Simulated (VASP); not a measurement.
# Ta2N in VASP: notebook, part 2 of 2

VASP 6.6.1. Earlier steps stand in the parts before.

## (3) Single point, b88 exchange, pbe correlation, non-collinear spin, typed start (atoms moved at random)

INCAR

```
SYSTEM = Ta2N
  PREC = Accurate
  ENCUT = 600
  EDIFF = 1E-6
  ISMEAR = 0
  SIGMA = 0.025
  LREAL = .FALSE.
  LASPH = .TRUE.
  NELM = 200
  ALGO = Normal
  ISIF = 2
  LWAVE = .FALSE.
  LCHARG = .TRUE.
  LNONCOLLINEAR = .TRUE.
  MAGMOM = 0.354 0.354 0 -0.354 -0.354 0 0 0 0
  LORBIT = 11
  LMAXMIX = 4
  GGA = LIBXC
  LIBXC1 = GGA_X_B88
  LIBXC2 = GGA_C_PBE
  LVHAR = .TRUE.
  NBANDS = 40
  GGA_COMPAT = .FALSE.
  KPAR = 4
```

KPOINTS

```
Automatic mesh
0
G
  8 8 4
  0 0 0
```

POSCAR

```
Ta2N
1.0
    3.1128615060      0.0000000000      0.0000000000
   -1.5564307530      2.6958171426      0.0000000000
    0.0000000000      0.0000000000      4.8698410000
Ta N
2 1
Direct
    0.3334960000      0.6529130000      0.2588960000
    0.6543740000      0.3198920000      0.7421560000
    0.0139840000      0.0074170000      0.0059710000
```

Potentials or basis: VASP PAW PBE potentials, release 64 (Ta_pv, N).

Command:

```console
> cat potpaw_PBE.64/Ta_pv/POTCAR potpaw_PBE.64/N/POTCAR > POTCAR
> mpirun -np 4 vasp_ncl > vasp.out
```

OUTCAR:

```text
SYSTEM = Ta2N
   PREC = Accurate
   ENCUT = 600
   EDIFF = 1E-6
   ISMEAR = 0
   LREAL = .FALSE.
   LASPH = .TRUE.
   NELM = 200
   ISIF = 2
   LNONCOLLINEAR = .TRUE.
   LORBIT = 11
   GGA = LIBXC

 ion  position               nearest neighbor table
   1  0.333  0.653  0.259-   3 2.13   3 2.20   3 2.21   2 2.94   2 2.96   2 2.98   2 3.07   2 3.09
                             2 3.11
   2  0.654  0.320  0.742-   3 2.15   3 2.22   3 2.26   1 2.94   1 2.96   1 2.98   1 3.07   1 3.09
                             1 3.11
   3  0.014  0.007  0.006-   1 2.13   2 2.15   1 2.20   1 2.21   2 2.22   2 2.26

  LATTYP: Found a hexagonal cell.
 ALAT       =     3.1128615060
 C/A-ratio  =     1.5644258476

  Lattice vectors:

 A1 = (   3.1128615060,   0.0000000000,   0.0000000000)
 A2 = (  -1.5564307530,   2.6958171426,   0.0000000000)
 A3 = (   0.0000000000,   0.0000000000,   4.8698410000)

Analysis of symmetry for initial positions (statically):
=====================================================================
 Subroutine PRICEL returns:
 Original cell was already a primitive cell.

 Routine SETGRP: Setting up the symmetry group for a
 hexagonal supercell.

 Subroutine GETGRP returns: Found  1 space group operations
 (whereof  1 operations were pure point group operations)
 out of a pool of 24 trial point group operations.

The static configuration has the point symmetry C_1 .

Analysis of symmetry for dynamics (positions and initial velocities):
=====================================================================
 Subroutine PRICEL returns:
 Original cell was already a primitive cell.

 Routine SETGRP: Setting up the symmetry group for a
 hexagonal supercell.

 Subroutine GETGRP returns: Found  1 space group operations
 (whereof  1 operations were pure point group operations)
 out of a pool of 24 trial point group operations.

The dynamic configuration has the point symmetry C_1 .

Analysis of structural, dynamic, and magnetic symmetry:
=====================================================================
 Subroutine PRICEL returns:
 Original cell was already a primitive cell.

 Routine SETGRP: Setting up the symmetry group for a
 hexagonal supercell.

 Subroutine GETGRP returns: Found  1 space group operations
 (whereof  1 operations were pure point group operations)
 out of a pool of 24 trial point group operations.

The overall configuration has the point symmetry C_1 .

 Subroutine INISYM returns: Found  1 space group operations
 (whereof  1 operations are pure point group operations),
 and found     1 'primitive' translations

----------------------------------------------------------------------------------------

                                     Primitive cell

  volume of cell :      40.8663

  direct lattice vectors                    reciprocal lattice vectors
     3.112861506  0.000000000  0.000000000     0.321247829  0.185472520  0.000000000
    -1.556430753  2.695817143  0.000000000     0.000000000  0.370945041  0.000000000
     0.000000000  0.000000000  4.869841000     0.000000000  0.000000000  0.205345513

  length of vectors
     3.112861506  3.112861506  4.869841000     0.370945041  0.370945041  0.205345513

[... 92 lines left out ...]
   PSTRESS=    0.0 pullay stress
   NELECT =      27.0000    total number of electrons
   NUPDOWN=      -1.0000    fix difference up-down
   EMIN   =  10.00;   EMAX   =-10.00  energy-range for DOS
   EFERMI =   0.00;   METHOD = LEGACY
   ISMEAR =     0;   SIGMA  =   0.03  broadening in eV -4-tet -1-fermi 0-gaus
   EFERMI_NEDOS =   21; number of points for ismear=-14 and -15
   IALGO  =     38    algorithm
   IMIX   =      4    mixing-type and parameters
     AMIX     =   0.40;   BMIX     =  1.00
     AMIX_MAG =   1.60;   BMIX_MAG =  1.00
  volume/ion in A,a.u.               =      13.62        91.93
  Fermi-wavevector in a.u.,A,eV,Ry     =   1.425852  2.694469 27.661374  2.033054
  Thomas-Fermi vector in A             =   2.546192
   LORBIT       =     11    0 simple, 1 ext, 2 COOP (PROOUT), +10 PAW based schemes
   GGA     = LIBXC    functional components
   LHFCALC =     F    Hartree Fock is set to
   AEXX    =    0.0000 exact exchange contribution
   IVDW    =     0    specifies the selected vdW correction
   LEPSILON=     F    determine dielectric tensor
   LRPA    =     F    only Hartree local field effects (RPA)
 Gauss-broadening in eV      SIGMA  =   0.03
  energy-cutoff  :      600.00
  volume of cell :       40.87
 maximum number of plane-waves:      2774
 NGX is ok and might be reduce to    28

 number of electron      27.0000000 magnetization       0.0001106      0.0001754      0.0000414

 number of electron      27.0000000 magnetization       0.0000183      0.0000190     -0.0000030

 number of electron      27.0000000 magnetization      -0.0000027     -0.0000082     -0.0000027

 number of electron      27.0000000 magnetization       0.0000008     -0.0000004     -0.0000002

 Free energy of the ion-electron system (eV)
  ---------------------------------------------------
  ext. energy  EPLUGINS =         0.00000000
  ---------------------------------------------------
  free energy    TOTEN  =       -33.94541014 eV

  energy without entropy =      -33.94519033  energy(sigma->0) =      -33.94530023

 E-fermi :   7.4115     XC(G=0): -12.8624

 val. band max:        7.4072563784   @ k =   0.0000  -0.2500  -0.2500
 cond. band min:       7.4369432080   @ k =   0.1250   0.3750   0.2500
 fundamental gap:      0.0296868296
 Fermi energy:         7.4115214931

 k-point     1 :       0.0000    0.0000    0.0000
  band No.  band energies     occupation
      1     -28.2906      1.00000
      2     -28.2906      1.00000
      3     -27.5815      1.00000
      4     -27.5815      1.00000
      5     -27.5703      1.00000
      6     -27.5703      1.00000
[... 997 lines left out ...]
     38      11.1766      0.00000
     39      11.9392      0.00000

 [... further k-points ...]

 [bands above 39 left out]

------------------------ aborting loop because EDIFF is reached ----------------------------------------

  FORCE on cell =-STRESS in cart. coord.  units (eV):
  Direction    XX          YY          ZZ          XY          YZ          ZX
  --------------------------------------------------------------------------------------
  -------------------------------------------------------------------------------------
  Total       -0.6580940     -0.5362139      0.0696411      0.0562930      0.0767749     -0.1066653
  in kB      -25.8008205    -21.0224641      2.7303038      2.2069893      3.0099893     -4.1818513
  external PRESSURE =     -14.6976602 kB  Pullay stress =       0.0000000 kB

 VOLUME and BASIS-vectors are now :
 -----------------------------------------------------------------------------
  energy-cutoff  :      600.00
  volume of cell :       40.87
      direct lattice vectors                 reciprocal lattice vectors
     3.112861506  0.000000000  0.000000000     0.321247829  0.185472520  0.000000000
    -1.556430753  2.695817143  0.000000000     0.000000000  0.370945041  0.000000000
     0.000000000  0.000000000  4.869841000     0.000000000  0.000000000  0.205345513

 POSITION                                       TOTAL-FORCE (eV/Angst)
 -----------------------------------------------------------------------------------
      0.02191      1.76013      1.26078         0.045018      0.375873     -0.166245
      1.53909      0.86237      3.61418         0.320442      0.300068      0.537621
      0.03199      0.01999      0.02908        -0.365461     -0.675941     -0.371376
 -----------------------------------------------------------------------------------
    total drift:                               -0.000064     -0.000176     -0.000280

  FREE ENERGIE OF THE ION-ELECTRON SYSTEM (eV)
  ---------------------------------------------------
  free  energy   TOTEN  =       -33.9454101409 eV

  energy  without entropy=      -33.9451903271  energy(sigma->0) =      -33.94530023

 total charge

# of ion       s       p       d       tot
------------------------------------------
    1        0.315   6.222   2.353   8.890
    2        0.313   6.213   2.341   8.867
    3        1.240   2.493   0.000   3.733
--------------------------------------------------
tot          1.868  14.928   4.694  21.491

 magnetization (x)

# of ion       s       p       d       tot
------------------------------------------
    1        0.000   0.000   0.000   0.000
    2       -0.000  -0.000  -0.000  -0.000
    3       -0.000  -0.000   0.000  -0.000
--------------------------------------------------
tot         -0.000  -0.000   0.000  -0.000

 magnetization (y)

# of ion       s       p       d       tot
------------------------------------------
    1        0.000   0.000   0.000   0.000
    2       -0.000  -0.000  -0.000  -0.000
    3       -0.000  -0.000   0.000  -0.000
--------------------------------------------------
tot         -0.000  -0.000   0.000  -0.000

 magnetization (z)

# of ion       s       p       d       tot
------------------------------------------
    1        0.000  -0.000   0.000   0.000
    2        0.000   0.000   0.000   0.000
    3       -0.000  -0.000   0.000  -0.000
--------------------------------------------------
tot         -0.000  -0.000   0.000   0.000
```

It took 4.9 min on 4 MPI ranks of Intel Xeon Platinum 8124M at 3.00GHz (Skylake/Cascade Lake), shared host; peak memory 0.82 GiB.

What came out:

| Quantity | Value |
| --- | --- |
| Free energy | -33.9454 eV |
| Pressure | -1.5 GPa |
| Largest force | 0.853 eV/Å |
| Band gap on the k mesh | zero (bands 27 and 28 overlap by 2.90 eV) |
| Net moment | 0.00 μB per cell |
| Valence electrons inside the program's atomic spheres | Ta 8.89, 8.87; N 3.73 |

Forces on the atoms (eV/Å):
```
Ta   0.045  0.376 -0.166
Ta   0.320  0.300  0.538
N   -0.365 -0.676 -0.371
```

Moments on the atoms (μB; x, y, z):
```
Ta  0.00 0.00 0.00
Ta  0.00 0.00 0.00
N   0.00 0.00 0.00
```

Caveat: the cell differs from its parent crystal (atoms moved at random); the PAW data sets were made with another functional, which shifts forces and pressure a little; spin-orbit coupling is left out, which moves the levels of the heavy elements.

## (4) Single point, r2SCAN+U

POSCAR

```
Ta2N
1.0
    3.1128615060      0.0000000000      0.0000000000
   -1.5564307530      2.6958171426      0.0000000000
    0.0000000000      0.0000000000      4.8698410000
Ta N
2 1
Direct
    0.3333333333      0.6666666667      0.2547110000
    0.6666666667      0.3333333333      0.7452890000
    0.0000000000      0.0000000000      0.0000000000
```

INCAR.step1

```
SYSTEM = Ta2N
  PREC = Accurate
  ENCUT = 770
  ISMEAR = -1
  SIGMA = 0.05
  LREAL = .False.
  LASPH = .True.
  NELM = 200
  LMAXMIX = 4
  LDAU = .True.
  LDAUTYPE = 2
  LDAUL = 2 -1
  LDAUU = 2 0
  LDAUJ = 0 0
  NBANDS = 22
  GGA = PE
  ALGO = Normal
  EDIFF = 1E-5
  LWAVE = .True.
  LCHARG = .False.
  GGA_COMPAT = .False.
```

INCAR.step2

```
SYSTEM = Ta2N
  PREC = Accurate
  ENCUT = 770
  EDIFF = 1E-6
  ISMEAR = -1
  SIGMA = 0.05
  LREAL = .False.
  LASPH = .True.
  NELM = 200
  ALGO = Normal
  ISIF = 2
  LWAVE = .False.
  LCHARG = .False.
  LMAXMIX = 4
  LDAU = .True.
  LDAUTYPE = 2
  LDAUL = 2 -1
  LDAUU = 2 0
  LDAUJ = 0 0
  LDAUPRINT = 1
  METAGGA = R2SCAN
  LMIXTAU = .True.
  NBANDS = 22
  ISTART = 1
  GGA_COMPAT = .False.
```

KPOINTS

```
Automatic mesh
0
Gamma
  10 10 6
  0 0 0
```

Potentials or basis: VASP PAW PBE potentials, release 64 (Ta_sv_GW, N).

Command:

```console
> cat potpaw_PBE.64/Ta_sv_GW/POTCAR potpaw_PBE.64/N/POTCAR > POTCAR
> cp INCAR.step1 INCAR
> mpirun -np 1 vasp_std > vasp.out
> cp INCAR.step2 INCAR
> mpirun -np 1 vasp_std > vasp.out
```

It took 4.7 min on 1 thread of Intel Xeon Platinum 8559C (Emerald Rapids), shared host; peak memory 0.27 GiB.

Results (log left out):

| Quantity | Value |
| --- | --- |
| Free energy | -110.5769 eV |
| Pressure | 0.2 GPa |
| Largest force | 0.371 eV/Å |
| Band gap on the k mesh | zero (an odd number of electrons rules out a gap without spin polarisation) |

Forces on the atoms (eV/Å):
```
Ta   0.000  0.000  0.371
Ta   0.000  0.000 -0.371
N    0.000  0.000  0.000
```

Stress tensor (GPa, compression positive):
```
-1.37  0.00  0.00
 0.00 -1.37  0.00
 0.00  0.00  3.36
```

Levels at points of the mesh, in eV from the Fermi level:
| k point | band 12 | band 13 | band 14 | band 15 | band 16 | band 17 | band 18 | band 19 |
| --- | --- | --- | --- | --- | --- | --- | --- | --- |
| (0.00, 0.00, 0.00) | -6.51 | -5.73 | -0.65 | -0.17 | -0.17 | 0.06 | 0.39 | 0.39 |
| (0.50, 0.00, 0.00) | -6.83 | -4.77 | -3.09 | -1.81 | 1.82 | 1.92 | 3.84 | 4.18 |
| (0.00, 0.00, 0.50) | -6.68 | -3.21 | -3.12 | -1.07 | -1.07 | 1.72 | 1.79 | 2.45 |
| (0.50, 0.00, 0.50) | -6.59 | -3.53 | -2.67 | -2.44 | -0.46 | 0.75 | 3.51 | 3.61 |

Eigenvalues of the final occupation matrices:
| site | spin | trace | eigenvalues |
| --- | --- | --- | --- |
| site 1 d | 1 | 1.11 | 0.21 0.21 0.23 0.23 0.24 |
| site 1 d | 2 | 1.11 | 0.21 0.21 0.23 0.23 0.24 |
| site 2 d | 1 | 1.11 | 0.21 0.21 0.23 0.23 0.24 |
| site 2 d | 2 | 1.11 | 0.21 0.21 0.23 0.23 0.24 |

Caveat: the PAW data sets were made with another functional, which shifts forces and pressure a little; spin-orbit coupling is left out, which moves the levels of the heavy elements; U without spin polarisation on a metal has little footing.

## (5) Overview

| level | potentials or basis | spin | U | cell | k mesh | cutoff (eV) | smearing | gap on the mesh (eV) | pressure (GPa) | largest force (eV/Å) |
| --- | --- | --- | --- | --- | --- | --- | --- | --- | --- | --- |
| r2SCAN+U | VASP PAW PBE potentials, release 64 (Ta_sv_GW, N) | off | Ta d U = 5.0 eV | as given, atomic positions A | 10 × 10 × 6 | 770 | fermi-dirac 0.05 eV | none | 9.3 | 0.73 |
| b88 exchange, pbe correlation | VASP PAW PBE potentials, release 64 (Ta_pv, N) | non-collinear, typed start | - | as given, atomic positions B | 8 × 8 × 4 | 600 | gaussian 0.025 eV | none | -1.5 | 0.85 |
| r2SCAN+U | VASP PAW PBE potentials, release 64 (Ta_sv_GW, N) | off | Ta d U = 2.0 eV | as given, atomic positions A | 10 × 10 × 6 | 770 | fermi-dirac 0.05 eV | none | 0.2 | 0.37 |

Alike in all rows: task single point.

Caveats: the PAW data sets were made with another functional, which shifts forces and pressure a little; spin-orbit coupling is left out, which moves the levels of the heavy elements; U without spin polarisation on a metal has little footing (at least some runs); the stress differs along the axes, from 7 to 15 GPa (at least some runs).

Total energies depend on the potentials used, so only differences within one code and one set of settings carry meaning.

The gap in the log of VASP goes by the Fermi energy; the results here count the filled bands.